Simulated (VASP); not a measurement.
HfO2, 3 atoms in the cell. The cell holds a slab with vacuum, 3 atoms: a = 3.109 Å, b = 3.109 Å, c = 32.000 Å, α = 90.00°, β = 90.00°, γ = 120.00°. 

```yaml
Program: VASP 6.6.1
Task: single point
Functional: PBE
Dispersion: D3(BJ)
Potentials_or_basis: VASP PAW PBE potentials, release 64 (Hf_pv, O)
Cutoff: 520 eV
k_mesh: 12 × 12 × 1
Occupations: gaussian, width 0.02 eV
Spin: no spin polarisation
Dipole_correction: yes
Further_INCAR_settings: ALGO = Normal; EDIFF = 1e-06; NBANDS = 18; NELMDL = -8
```

Potentials or basis: VASP PAW PBE potentials, release 64 (Hf_pv, O).

Command:

```console
$ cat potpaw_PBE.64/Hf_pv/POTCAR potpaw_PBE.64/O/POTCAR > POTCAR
$ mpirun -np 1 vasp_std > vasp.out
```

Hardware: 1 thread of Intel(R) Xeon(R) Platinum 8259CL CPU @ 2.50GHz (Skylake/Cascade Lake), on a shared host.

**Question.** How long does it take, and how much memory?

**Answer.** Wall time 2.6 min on 1 thread of Intel(R) Xeon(R) Platinum 8259CL CPU @ 2.50GHz (Skylake/Cascade Lake), on a shared host, peak memory 0.41 GiB. Counts: scf iterations 24, k points 19.
